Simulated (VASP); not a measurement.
# Mo2HS4 in VASP: relaxation of the atoms with PBE+D3(BJ)

Aim: the relaxation of the atoms of Mo2HS4 with PBE+D3(BJ).

All numbers are computed with VASP 6.6.1; they aren't measurements. Logs are shortened: lines on timing, memory, paths and dates and some standing lists are left out, and cuts for length are marked.

**1. The cell of the first run**

The cell holds a slab with vacuum, 14 atoms: a = 6.306 Å, b = 6.306 Å, c = 21.246 Å, α = 90.00°, β = 90.00°, γ = 120.00°.

**2. Relaxation of the atoms, PBE+D3(BJ)**

Input file INCAR:

```
ALGO     = Normal         # electronic algorithm
DIPOL    = 0.5 0.5 0.479
EDIFF    = 1E-7           # SCF threshold, eV
EDIFFG   = -0.04          # ionic threshold
ENCUT    = 520            # plane-wave cutoff, eV
GGA      = PE             # functional
IBRION   = 2              # ionic algorithm
IDIPOL   = 3            
ISIF     = 2              # what is computed and relaxed
ISMEAR   = 0              # smearing method
IVDW     = 12             # dispersion correction
KPAR     = 2            
LASPH    = T              # aspherical terms in the spheres
LCHARG   = F              # write CHGCAR
LDIPOL   = T            
LREAL    = F              # projectors in reciprocal space
LWAVE    = F              # write WAVECAR
NELM     = 60             # most SCF steps
NSW      = 100            # ionic steps
PREC     = Accurate       # precision mode
SIGMA    = 0.05           # smearing width, eV
```

Input file KPOINTS:

```
k-points
0
Gamma
  3 3 1
```

Input file POSCAR:

```
Mo2HS4
1.0
    6.3058975141      0.0000000000      0.0000000000
   -3.1529487571      5.4610674409      0.0000000000
    0.0000000000      0.0000000000     21.2461324035
S Mo H
8 4 2
Selective dynamics
Direct
    0.6666666667      0.3333333333      0.3765391200  F F F
    0.6666666667      0.8333333333      0.3765391200  F F F
    0.1666666667      0.3333333333      0.3765391200  F F F
    0.1666666667      0.8333333333      0.3765391200  F F F
    0.6666666667      0.3333333333      0.5241414724  T T T
    0.6666666667      0.8333333333      0.5241414724  T T T
    0.1666666667      0.3333333333      0.5241414724  T T T
    0.1666666667      0.8333333333      0.5241414724  T T T
    0.3333333333      0.1666666667      0.4503407080  T T T
    0.3333333333      0.6666666667      0.4503407080  T T T
    0.8333333333      0.1666666667      0.4503407080  T T T
    0.8333333333      0.6666666667      0.4503407080  T T T
    0.5314915548      0.2750921699      0.6516423252  T T T
    0.6666666667      0.3333333333      0.6460460126  T T T
```

Potentials or basis: VASP PAW PBE potentials, release 64 (S, Mo_sv, H).

Command:

```bash
$ cat potpaw_PBE.64/S/POTCAR potpaw_PBE.64/Mo_sv/POTCAR potpaw_PBE.64/H/POTCAR > POTCAR
$ mpirun -np 2 vasp_std > vasp.out
```

OUTCAR:

```text
EDIFF = 1E-7
   EDIFFG = -0.04
   ENCUT = 520
   GGA = PE
   IBRION = 2
   ISIF = 2
   ISMEAR = 0
   IVDW = 12
   LASPH = T
   LREAL = F
   NELM = 60
   NSW = 100
   PREC = Accurate
 IVDW          = 12

 ion  position               nearest neighbor table
   1  0.667  0.333  0.377-  11 2.40   9 2.40  12 2.40
   2  0.667  0.833  0.377-  12 2.40  10 2.40  11 2.40
   3  0.167  0.333  0.377-   9 2.40  11 2.40  10 2.40
   4  0.167  0.833  0.377-  10 2.40  12 2.40   9 2.40
   5  0.667  0.333  0.524-  11 2.40   9 2.40  12 2.40
   6  0.667  0.833  0.524-  12 2.40  10 2.40  11 2.40
   7  0.167  0.333  0.524-   9 2.40  11 2.40  10 2.40
   8  0.167  0.833  0.524-  10 2.40  12 2.40   9 2.40
   9  0.333  0.167  0.450-   7 2.40   5 2.40   8 2.40   3 2.40   1 2.40   4 2.40  12 3.15  12 3.15
                            11 3.15  11 3.15  10 3.15  10 3.15
  10  0.333  0.667  0.450-   8 2.40   6 2.40   7 2.40   4 2.40   2 2.40   3 2.40  11 3.15  11 3.15
                            12 3.15  12 3.15   9 3.15   9 3.15
  11  0.833  0.167  0.450-   5 2.40   7 2.40   6 2.40   1 2.40   3 2.40   2 2.40  10 3.15  10 3.15
                             9 3.15   9 3.15  12 3.15  12 3.15
  12  0.833  0.667  0.450-   6 2.40   8 2.40   5 2.40   2 2.40   4 2.40   1 2.40   9 3.15   9 3.15
                            10 3.15  10 3.15  11 3.15  11 3.15
  13  0.531  0.275  0.652-  14 0.75
  14  0.667  0.333  0.646-  13 0.75

  LATTYP: Found a hexagonal cell.
 ALAT       =     6.3058975141
 C/A-ratio  =     3.3692479708

  Lattice vectors:

 A1 = (   6.3058975141,   0.0000000000,   0.0000000000)
 A2 = (  -3.1529487571,   5.4610674409,   0.0000000000)
 A3 = (   0.0000000000,   0.0000000000,  21.2461324035)

Analysis of symmetry for initial positions (statically):
=====================================================================
 Subroutine PRICEL returns:
 Original cell was already a primitive cell.

 Routine SETGRP: Setting up the symmetry group for a
 hexagonal supercell.

 Subroutine GETGRP returns: Found  1 space group operations
 (whereof  1 operations were pure point group operations)
 out of a pool of 24 trial point group operations.

The static configuration has the point symmetry C_1 .

Analysis of symmetry for dynamics (positions and initial velocities):
=====================================================================
 Subroutine PRICEL returns:
 Original cell was already a primitive cell.

 Routine SETGRP: Setting up the symmetry group for a
 hexagonal supercell.

 Subroutine GETGRP returns: Found  1 space group operations
 (whereof  1 operations were pure point group operations)
 out of a pool of 24 trial point group operations.

The dynamic configuration has the point symmetry C_1 .

Analysis of constrained symmetry for selective dynamics:
=====================================================================
 Subroutine PRICEL returns:
 Original cell was already a primitive cell.

 Routine SETGRP: Setting up the symmetry group for a
 hexagonal supercell.

 Subroutine GETGRP returns: Found  1 space group operations
 (whereof  1 operations were pure point group operations)
 out of a pool of 24 trial point group operations.

The constrained configuration has the point symmetry C_1 .

 Subroutine INISYM returns: Found  1 space group operations
 (whereof  1 operations are pure point group operations),
 and found     1 'primitive' translations

----------------------------------------------------------------------------------------

                                     Primitive cell

  volume of cell :     731.6516

  direct lattice vectors                    reciprocal lattice vectors
     6.305897514  0.000000000  0.000000000     0.158581708  0.091557192  0.000000000
    -3.152948757  5.461067441  0.000000000     0.000000000  0.183114384  0.000000000
     0.000000000  0.000000000 21.246132403     0.000000000  0.000000000  0.047067390

  length of vectors
     6.305897514  6.305897514 21.246132403     0.183114384  0.183114384  0.047067390

  position of ions in fractional coordinates (direct lattice)
     0.666666667  0.333333333  0.376539120
[... 37 lines left out ...]
 generate k-points for:    3    3    1

 Generating k-lattice:

  Cartesian coordinates                     Fractional coordinates (reciprocal lattice)
     0.052860569  0.030519064  0.000000000     0.333333333  0.000000000  0.000000000
     0.000000000  0.061038128  0.000000000     0.000000000  0.333333333  0.000000000
     0.000000000  0.000000000  0.047067390     0.000000000  0.000000000  1.000000000

  Length of vectors
     0.061038128  0.061038128  0.047067390

  Shift w.r.t. Gamma in fractional coordinates (k-lattice)
     0.000000000  0.000000000  0.000000000

 Subroutine IBZKPT returns following result:
 ===========================================

 Found      5 irreducible k-points:

 Following reciprocal coordinates:
            Coordinates               Weight
  0.000000  0.000000  0.000000      1.000000
  0.333333 -0.000000  0.000000      2.000000
  0.000000  0.333333  0.000000      2.000000
 -0.333333  0.333333  0.000000      2.000000
  0.333333  0.333333  0.000000      2.000000
   k-points           NKPTS =      5   k-points in BZ     NKDIM =      5   number of bands    NBANDS=     63
   number of dos      NEDOS =    301   number of ions     NIONS =     14
   total plane-waves  NPLWV = 368640
   dimension x,y,z NGX =    48 NGY =   48 NGZ =  160
   dimension x,y,z NGXF=    96 NGYF=   96 NGZF=  320
   ions per type =               8   4   2
   NGX,Y,Z   is equivalent  to a cutoff of  12.65, 12.65, 12.52 a.u.
   NGXF,Y,Z  is equivalent  to a cutoff of  25.31, 25.31, 25.04 a.u.
 SYSTEM =  unknown system
   PREC   = accura    normal or accurate (medium, high low for compatibility)
   ISTART =      0    job   : 0-new  1-cont  2-samecut
   ICHARG =      2    charge: 1-file 2-atom 10-const
   ISPIN  =      1    spin polarized calculation?
   LNONCOLLINEAR =      F non collinear calculations
   LSORBIT =      F    spin-orbit coupling
   LASPH  =      T    aspherical Exc in radial PAW
   ENCUT  =  520.0 eV  38.22 Ry    6.18 a.u.  11.72 11.72 39.50*2*pi/ulx,y,z
   NELM   =     60;   NELMIN=  2; NELMDL= -5     # of ELM steps
   EDIFF  = 0.1E-06   stopping-criterion for ELM
   LREAL  =      F    real-space projection
   EDIFFG = -.4E-01   stopping-criterion for IOM
   NSW    =    100    number of steps for IOM
   IBRION =      2    ionic relax: 0-MD 1-quasi-New 2-CG
   NFREE  =      1    steps in history (QN), initial steepest desc. (CG)
   ISIF   =      2    stress and relaxation
   ISYM   =      2    0-nonsym 1-usesym 2-fastsym
   POTIM  = 0.5000    time-step for ionic-motion
   TEBEG  =    0.0;   TEEND  =   0.0 temperature during run
   PSTRESS=    0.0 pullay stress
   NELECT =     106.0000    total number of electrons
   NUPDOWN=      -1.0000    fix difference up-down
   EMIN   =  10.00;   EMAX   =-10.00  energy-range for DOS
   EFERMI =   0.00;   METHOD = LEGACY
   ISMEAR =     0;   SIGMA  =   0.05  broadening in eV -4-tet -1-fermi 0-gaus
   EFERMI_NEDOS =   21; number of points for ismear=-14 and -15
   IALGO  =     38    algorithm
   IMIX   =      4    mixing-type and parameters
     AMIX     =   0.40;   BMIX     =  1.00
     AMIX_MAG =   1.60;   BMIX_MAG =  1.00
  volume/ion in A,a.u.               =      52.26       352.67
  Fermi-wavevector in a.u.,A,eV,Ry     =   0.859822  1.624828 10.058709  0.739294
  Thomas-Fermi vector in A             =   1.977235
   LORBIT       =      0    0 simple, 1 ext, 2 COOP (PROOUT), +10 PAW based schemes
   GGA     = PE    functional components
   LHFCALC =     F    Hartree Fock is set to
   AEXX    =    0.0000 exact exchange contribution
   IVDW    =    12    specifies the selected vdW correction
   LEPSILON=     F    determine dielectric tensor
   LRPA    =     F    only Hartree local field effects (RPA)
 conjugate gradient relaxation of ions
 non-spin polarized calculation
 Gauss-broadening in eV      SIGMA  =   0.05
  energy-cutoff  :      520.00
  volume of cell :      731.65
 maximum number of plane-waves:     19741
   NGX = 23   NGY = 23   NGZ = 79

--------------------------------------- Ionic step        1  -------------------------------------------

 number of electron     106.0000002 magnetization

 Free energy of the ion-electron system (eV)
  ---------------------------------------------------
  ext. energy  EPLUGINS =         0.00000000
  ---------------------------------------------------
  free energy    TOTEN  =       -94.00252441 eV

  energy without entropy =      -94.00252441  energy(sigma->0) =      -94.00252441

------------------------ aborting loop because EDIFF is reached ----------------------------------------

 Edisp (eV)   -3.91951

 E8    (eV) :    -1.6794
[... 141 lines left out ...]
  FREE ENERGIE OF THE ION-ELECTRON SYSTEM (eV)
  ---------------------------------------------------
  free  energy   TOTEN  =       -97.9339221603 eV

  energy  without entropy=      -97.9339221603  energy(sigma->0) =      -97.93392216

 dipolmoment           0.000000      0.000000      0.000961 electrons x Angstroem

 vacuum level on the upper side and lower side of the slab       (xc-potential included)        -0.014         0.003

[... ionic steps 4 to 24 ...]

--------------------------------------- Ionic step       25  -------------------------------------------

 number of electron     106.0000002 magnetization

------------------------ aborting loop because EDIFF is reached ----------------------------------------
[... 99 lines left out ...]
--------------------------------------- Ionic step       27  -------------------------------------------

 number of electron     106.0000002 magnetization

 dipolmoment           0.000000      0.000000     -0.002154 electrons x Angstroem

 Free energy of the ion-electron system (eV)
  ---------------------------------------------------
  ext. energy  EPLUGINS =         0.00000000
  ---------------------------------------------------
  free energy    TOTEN  =       -94.13108942 eV

  energy without entropy =      -94.13108942  energy(sigma->0) =      -94.13108942

 E-fermi :  -1.8270     XC(G=0):  -3.8733

 val. band max:       -2.1142346238   @ k =   0.3333   0.3333   0.0000
 cond. band min:      -0.3316311683   @ k =   0.3333   0.3333   0.0000
 fundamental gap:      1.7826034555
 Fermi energy:        -1.8270074884

 k-point     1 :       0.0000    0.0000    0.0000
  band No.  band energies     occupation
      1     -62.9481      2.00000
      2     -62.9071      2.00000
      3     -62.9056      2.00000
      4     -62.9042      2.00000
      5     -37.2758      2.00000
      6     -37.2755      2.00000
[... 319 lines left out ...]
     62       0.6207      0.00000
     63       0.6296      0.00000

------------------------ aborting loop because EDIFF is reached ----------------------------------------

 vacuum level on the upper side and lower side of the slab       (xc-potential included)        -0.088        -0.075

 Edisp (eV)   -3.89301

 E8    (eV) :    -1.6715

  FORCE on cell =-STRESS in cart. coord.  units (eV):
  Direction    XX          YY          ZZ          XY          YZ          ZX
  --------------------------------------------------------------------------------------
  -------------------------------------------------------------------------------------
  Total      -0.07056    -0.05452    -0.02149    -0.01141    -0.08436    -0.17394
  in kB      -0.15451    -0.11938    -0.04706    -0.02499    -0.18474    -0.38090
  external pressure =       -0.11 kB  Pullay stress =        0.00 kB
[... 29 lines left out ...]
  FREE ENERGIE OF THE ION-ELECTRON SYSTEM (eV)
  ---------------------------------------------------
  free  energy   TOTEN  =       -98.0240946190 eV

  energy  without entropy=      -98.0240946190  energy(sigma->0) =      -98.02409462

 reached required accuracy - stopping structural energy minimisation

 vacuum level on the upper side and lower side of the slab         3.683         3.696
```

Run time: 84 min. Hardware: 2 MPI ranks of Intel Xeon Platinum 8559C (Emerald Rapids), shared host; peak memory 0.93 GiB.

What came out:

* Free energy: -98.0241 eV
* Energy gained by relaxing: 7.3 meV/atom
* Ionic steps: 27
* Band gap on the k mesh: 1.78 eV
* Dispersion energy per atom: -0.278 eV

Step by step:
```csv
step,energy change (eV),largest force on free atoms (eV/Å),pressure (GPa)
1,0.0000,0.4579,0.05
2,-0.0103,0.2487,0.12
3,-0.0119,0.2877,0.17
4,-0.0178,0.2258,0.18
5,-0.0186,0.3340,0.18
6,-0.0232,0.2021,0.21
7,-0.0236,0.2838,0.23
8,-0.0283,0.2605,0.24
9,-0.0397,0.1933,0.28
10,-0.0497,0.3622,0.35
11,-0.0546,0.3331,0.34
12,-0.0650,0.2529,0.29
13,-0.0686,0.3867,0.20
14,-0.0699,0.2761,0.23
15,-0.0757,0.2363,0.20
16,-0.0878,0.2350,0.12
17,-0.0899,0.6233,-0.04
18,-0.0924,0.4621,0.02
19,-0.0970,0.1271,-0.05
20,-0.0970,0.1270,-0.04
21,-0.0983,0.1035,-0.05
22,-0.1000,0.1217,-0.05
23,-0.1011,0.0679,-0.04
24,-0.1016,0.0871,-0.02
25,-0.1018,0.1147,-0.02
26,-0.1018,0.0464,-0.02
27,-0.1021,0.0355,-0.01
```

Final structure:
```yaml
crystal:
  lattice:
    - [6.30590, 0.00000, 0.00000]
    - [-3.15295, 5.46107, 0.00000]
    - [0.00000, 0.00000, 21.24613]
  atoms:
    - { symbol: S, position: [0.66667, 0.33333, 0.37654] }
    - { symbol: S, position: [0.66667, 0.83333, 0.37654] }
    - { symbol: S, position: [0.16667, 0.33333, 0.37654] }
    - { symbol: S, position: [0.16667, 0.83333, 0.37654] }
    - { symbol: S, position: [0.66741, 0.33366, 0.52378] }
    - { symbol: S, position: [0.66734, 0.83365, 0.52413] }
    - { symbol: S, position: [0.16686, 0.33326, 0.52418] }
    - { symbol: S, position: [0.16686, 0.83356, 0.52418] }
    - { symbol: Mo, position: [0.33333, 0.16665, 0.45032] }
    - { symbol: Mo, position: [0.33354, 0.66676, 0.45042] }
    - { symbol: Mo, position: [0.83364, 0.16667, 0.45025] }
    - { symbol: Mo, position: [0.83364, 0.66695, 0.45025] }
    - { symbol: H, position: [0.51089, 0.26609, 0.68013] }
    - { symbol: H, position: [0.64238, 0.32282, 0.67012] }
```
